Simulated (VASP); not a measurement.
# MnO (R-3m) in VASP: single point with PBE

Aim: the single point of MnO with PBE.

All numbers are computed with VASP 6.6.1; they aren't measurements. Logs are shortened: lines on timing, memory, paths and dates and some standing lists are left out, and cuts for length are marked.

**1. The cell of the first run**

It takes space group R-3m (No. 166, trigonal). The conventional cell has a = 3.183 Å, b = 3.183 Å, c = 7.444 Å, α = 90.00°, β = 90.00°, γ = 120.00°. Mn (site symmetry -3m) has 6 O at 2.22 Å within 2.9 Å. Within 2.9 Å of O (site symmetry -3m) lie 6 Mn at 2.22 Å.

**2. Single point, PBE, collinear spin, antiferromagnetic start**

INCAR

```
SYSTEM = MnO
PREC = Accurate ; ENCUT = 600
EDIFF = 1E-6 ; ISMEAR = 0
SIGMA = 0.05 ; LREAL = .FALSE.
LASPH = .TRUE. ; NELM = 200
ALGO = Normal ; ISIF = 2
LWAVE = .FALSE. ; LCHARG = .FALSE.
ISPIN = 2 ; MAGMOM = 4.46 -4.46 0 0
LORBIT = 11 ; LMAXMIX = 4
GGA = PE ; NBANDS = 31
GGA_COMPAT = .FALSE.
```

KPOINTS

```
regular mesh
0
G
  8 8 8
  0 0 0
```

POSCAR

```
MnO
1.0
   -2.1150402830     -2.1150402830      4.3655656908
   -4.3655656908     -2.1150402830      2.1150402830
   -2.1150402830     -4.3655656908      2.1150402830
Mn O
2 2
Direct
    0.0000000000      0.0000000000      0.0000000000
    0.5000000000      0.5000000000      0.5000000000
    1.2500000019     -0.7499999981     -0.7499999981
    1.7499999981     -0.2500000019     -0.2500000019
```

Potentials or basis: VASP PAW PBE potentials, release 64 (Mn_pv, O).

Started as:

```sh
cat potpaw_PBE.64/Mn_pv/POTCAR potpaw_PBE.64/O/POTCAR > POTCAR
mpirun -np 1 vasp_std > vasp.out
```

OUTCAR:

```text
SYSTEM = MnO
   PREC = Accurate
   ENCUT = 600
   EDIFF = 1E-6
   ISMEAR = 0
   LREAL = .FALSE.
   LASPH = .TRUE.
   NELM = 200
   ISIF = 2
   ISPIN = 2
   LORBIT = 11
   GGA = PE

 ion  position               nearest neighbor table
   1  0.000  0.000  0.000-   4 2.22   4 2.22   4 2.22   3 2.22   3 2.22   3 2.22   2 3.09   2 3.09
                             2 3.09   2 3.09   2 3.09   2 3.09
   2  0.500  0.500  0.500-   3 2.22   4 2.22   3 2.22   3 2.22   4 2.22   4 2.22   1 3.09   1 3.09
                             1 3.09   1 3.09   1 3.09   1 3.09
   3  0.250  0.250  0.250-   1 2.22   1 2.22   1 2.22   2 2.22   2 2.22   2 2.22
   4  0.750  0.750  0.750-   1 2.22   1 2.22   1 2.22   2 2.22   2 2.22   2 2.22

  LATTYP: Found a trigonal (rhomboedric) cell.
 ALAT       =     5.2919707669
 COS(alpha) =     0.8191439806

  Lattice vectors:

 A1 = (  -2.1150402830,  -2.1150402830,   4.3655656908)
 A2 = (  -4.3655656908,  -2.1150402830,   2.1150402830)
 A3 = (  -2.1150402830,  -4.3655656908,   2.1150402830)

Analysis of symmetry for initial positions (statically):
=====================================================================
 Subroutine PRICEL returns following result:

  LATTYP: Found a trigonal (rhomboedric) cell.
 ALAT       =     3.0876643203
 COS(alpha) =     0.4687393099
[... 12 lines left out ...]
 Subroutine GETGRP returns: Found 12 space group operations
 (whereof 12 operations were pure point group operations)
 out of a pool of 12 trial point group operations.

The static configuration has the point symmetry D_3d.

Analysis of symmetry for dynamics (positions and initial velocities):
=====================================================================
 Subroutine PRICEL returns following result:

  LATTYP: Found a trigonal (rhomboedric) cell.
 ALAT       =     3.0876643203
 COS(alpha) =     0.4687393099
[... 12 lines left out ...]
 Subroutine GETGRP returns: Found 12 space group operations
 (whereof 12 operations were pure point group operations)
 out of a pool of 12 trial point group operations.

The dynamic configuration has the point symmetry D_3d.

Analysis of structural, dynamic, and magnetic symmetry:
=====================================================================
 Subroutine PRICEL returns following result:

  LATTYP: Found a trigonal (rhomboedric) cell.
 ALAT       =     3.0876643203
 COS(alpha) =     0.4687393099
[... 12 lines left out ...]
 Subroutine GETGRP returns: Found 12 space group operations
 (whereof 12 operations were pure point group operations)
 out of a pool of 12 trial point group operations.

The overall configuration has the point symmetry D_3d.

 Subroutine INISYM returns: Found 12 space group operations
 (whereof 12 operations are pure point group operations),
 and found     2 'primitive' translations

----------------------------------------------------------------------------------------

                                     Primitive cell

  volume of cell :      21.7679

  direct lattice vectors                    reciprocal lattice vectors
    -2.182782845  0.067742562  2.182782845    -0.225672205  0.218668479  0.225672205
    -2.182782845 -2.182782845 -0.067742562    -0.225672205 -0.225672205 -0.218668479
     0.067742562 -2.182782845  2.182782845     0.218668479 -0.225672205  0.225672205

  length of vectors
     3.087664320  3.087664320  3.087664320     0.386874388  0.386874388  0.386874388

  position of ions in fractional coordinates (direct lattice)
     0.000000000  0.000000000  0.000000000
     0.500000004  0.500000004  0.500000004

  ion indices of the primitive-cell ions
   primitive index   ion index
                 1           1
                 2           3

----------------------------------------------------------------------------------------

 KPOINTS: regular mesh

Automatic generation of k-mesh.
 Grid dimensions read from file:
 generate k-points for:    8    8    8

 Generating k-lattice:

  Cartesian coordinates                     Fractional coordinates (reciprocal lattice)
     0.013666780  0.013666780  0.041875806     0.125000000  0.000000000  0.000000000
    -0.041875806  0.013666780 -0.013666780    -0.000000000  0.125000000 -0.000000000
     0.013666780 -0.041875806 -0.013666780    -0.000000000 -0.000000000  0.125000000

  Length of vectors
     0.046120981  0.046120981  0.046120981

  Shift w.r.t. Gamma in fractional coordinates (k-lattice)
     0.000000000  0.000000000  0.000000000

 Subroutine IBZKPT returns following result:
 ===========================================

 Found     65 irreducible k-points:

 Following reciprocal coordinates:
            Coordinates               Weight
  0.000000  0.000000  0.000000      1.000000
  0.125000  0.000000  0.000000      6.000000
  0.250000  0.000000  0.000000      6.000000
  0.375000  0.000000  0.000000      6.000000
  0.500000  0.000000  0.000000      3.000000
  0.125000  0.125000  0.000000      6.000000
[... 16 lines left out ...]
  0.250000  0.125000  0.125000      6.000000
  0.375000  0.125000  0.125000      6.000000
 [... further k-points ...]
   k-points           NKPTS =     65   k-points in BZ     NKDIM =     65   number of bands    NBANDS=     31
   number of dos      NEDOS =    301   number of ions     NIONS =      4
   total plane-waves  NPLWV =  74088
   dimension x,y,z NGX =    42 NGY =   42 NGZ =   42
   dimension x,y,z NGXF=    84 NGYF=   84 NGZF=   84
   ions per type =               2   2
   NGX,Y,Z   is equivalent  to a cutoff of  13.19, 13.19, 13.19 a.u.
   NGXF,Y,Z  is equivalent  to a cutoff of  26.39, 26.39, 26.39 a.u.
 SYSTEM =  MnO
   PREC   = accura    normal or accurate (medium, high low for compatibility)
   ISTART =      0    job   : 0-new  1-cont  2-samecut
   ICHARG =      2    charge: 1-file 2-atom 10-const
   ISPIN  =      2    spin polarized calculation?
   LNONCOLLINEAR =      F non collinear calculations
   LSORBIT =      F    spin-orbit coupling
   LASPH  =      T    aspherical Exc in radial PAW
   ENCUT  =  600.0 eV  44.10 Ry    6.64 a.u.  10.57 10.57 10.57*2*pi/ulx,y,z
   NELM   =    200;   NELMIN=  2; NELMDL= -5     # of ELM steps
   EDIFF  = 0.1E-05   stopping-criterion for ELM
   LREAL  =      F    real-space projection
   EDIFFG = 0.1E-04   stopping-criterion for IOM
   NSW    =      0    number of steps for IOM
   IBRION =     -1    ionic relax: 0-MD 1-quasi-New 2-CG
   NFREE  =      0    steps in history (QN), initial steepest desc. (CG)
   ISIF   =      2    stress and relaxation
   ISYM   =      2    0-nonsym 1-usesym 2-fastsym
   POTIM  = 0.5000    time-step for ionic-motion
   TEBEG  =    0.0;   TEEND  =   0.0 temperature during run
   PSTRESS=    0.0 pullay stress
   NELECT =      38.0000    total number of electrons
   NUPDOWN=      -1.0000    fix difference up-down
   EMIN   =  10.00;   EMAX   =-10.00  energy-range for DOS
   EFERMI =   0.00;   METHOD = LEGACY
   ISMEAR =     0;   SIGMA  =   0.05  broadening in eV -4-tet -1-fermi 0-gaus
   EFERMI_NEDOS =   21; number of points for ismear=-14 and -15
   IALGO  =     38    algorithm
   IMIX   =      4    mixing-type and parameters
     AMIX     =   0.40;   BMIX     =  1.00
     AMIX_MAG =   1.60;   BMIX_MAG =  1.00
  volume/ion in A,a.u.               =      10.88        73.45
  Fermi-wavevector in a.u.,A,eV,Ry     =   1.564542  2.956556 33.304229  2.447792
  Thomas-Fermi vector in A             =   2.667150
   LORBIT       =     11    0 simple, 1 ext, 2 COOP (PROOUT), +10 PAW based schemes
   GGA     = PE    functional components
   LHFCALC =     F    Hartree Fock is set to
   AEXX    =    0.0000 exact exchange contribution
   IVDW    =     0    specifies the selected vdW correction
   LEPSILON=     F    determine dielectric tensor
   LRPA    =     F    only Hartree local field effects (RPA)
 spin polarized calculation
 Gauss-broadening in eV      SIGMA  =   0.05
  energy-cutoff  :      600.00
  volume of cell :       43.54
 maximum number of plane-waves:      1472
   NGX = 21   NGY = 21   NGZ = 21

 number of electron      38.0000015 magnetization       0.0000000

 Free energy of the ion-electron system (eV)
  ---------------------------------------------------
  ext. energy  EPLUGINS =         0.00000000
  ---------------------------------------------------
  free energy    TOTEN  =       -33.13508154 eV

  energy without entropy =      -33.13508154  energy(sigma->0) =      -33.13508154

 E-fermi :   7.3294     XC(G=0): -11.9058

 val. band max:        6.9332959939   @ k =   0.5000   0.5000   0.5000
 cond. band min:       7.8160413866   @ k =   0.0000   0.0000   0.0000
 fundamental gap:      0.8827453927
 Fermi energy:         7.3293583553

 spin component 1

 k-point     1 :       0.0000    0.0000    0.0000
  band No.  band energies     occupation
      1     -42.7911      1.00000
      2     -42.7254      1.00000
      3     -42.7254      1.00000
      4     -38.1118      1.00000
      5     -38.0577      1.00000
      6     -38.0577      1.00000
[... 805 lines left out ...]
     30      20.8183      0.00000
     31      20.9564      0.00000

 [... further k-points ...]

 spin component 2

 k-point     1 :       0.0000    0.0000    0.0000
  band No.  band energies     occupation
      1     -42.7911      1.00000
      2     -42.7254      1.00000
      3     -42.7254      1.00000
      4     -38.1118      1.00000
      5     -38.0577      1.00000
      6     -38.0577      1.00000
[... 805 lines left out ...]
     30      20.8183      0.00000
     31      20.9564      0.00000

 [... further k-points ...]

------------------------ aborting loop because EDIFF is reached ----------------------------------------

  FORCE on cell =-STRESS in cart. coord.  units (eV):
  Direction    XX          YY          ZZ          XY          YZ          ZX
  --------------------------------------------------------------------------------------
  -------------------------------------------------------------------------------------
  Total        0.0169975      0.0169975      0.0169975      0.0068064     -0.0068064     -0.0068064
  in kB        0.6255303      0.6255303      0.6255303      0.2504866     -0.2504866     -0.2504866
  external PRESSURE =       0.6255303 kB  Pullay stress =       0.0000000 kB

 VOLUME and BASIS-vectors are now :
 -----------------------------------------------------------------------------
  energy-cutoff  :      600.00
  volume of cell :       43.54
      direct lattice vectors                 reciprocal lattice vectors
    -2.115040283 -2.115040283  4.365565691     0.109334240  0.109334240  0.335006445
    -4.365565691 -2.115040283  2.115040283    -0.335006445  0.109334240 -0.109334240
    -2.115040283 -4.365565691  2.115040283     0.109334240 -0.335006445 -0.109334240

 POSITION                                       TOTAL-FORCE (eV/Angst)
 -----------------------------------------------------------------------------------
      0.00000      0.00000      0.00000        -0.000000      0.000000     -0.000000
     -4.29782     -4.29782      4.29782        -0.000000      0.000000     -0.000000
     -2.14891     -2.14891      2.14891        -0.000000      0.000000      0.000000
     -6.44673     -6.44673      6.44673         0.000000     -0.000000      0.000000
 -----------------------------------------------------------------------------------
    total drift:                                0.000000      0.000000     -0.000000

  FREE ENERGIE OF THE ION-ELECTRON SYSTEM (eV)
  ---------------------------------------------------
  free  energy   TOTEN  =       -33.1350815427 eV

  energy  without entropy=      -33.1350815427  energy(sigma->0) =      -33.13508154

 total charge

# of ion       s       p       d       tot
------------------------------------------
    1        0.202   6.178   4.983  11.362
    2        0.202   6.178   4.983  11.362
    3        1.558   3.421   0.000   4.979
    4        1.558   3.421   0.000   4.979
--------------------------------------------------
tot          3.520  19.198   9.965  32.683

 magnetization (x)

# of ion       s       p       d       tot
------------------------------------------
    1        0.018   0.017   4.286   4.321
    2       -0.018  -0.017  -4.286  -4.321
    3        0.000   0.000   0.000   0.000
    4        0.000   0.000   0.000   0.000
--------------------------------------------------
tot          0.000   0.000   0.000   0.000
```

It took 8.4 min on 1 thread of Oxide Virtual Turin-like, shared host; peak memory 0.36 GiB.

What came out:

```yaml
Free_energy: -33.1351 eV
Pressure: 0.1 GPa
Band_gap_on_the_k_mesh: 0.88 eV
Net_moment: 0.00 μB per cell
Site_moments: Mn +4.32, -4.32; O +0.00 μB
Valence_electrons_inside_the_program's_atomic_spheres: Mn 11.36; O 4.98
```
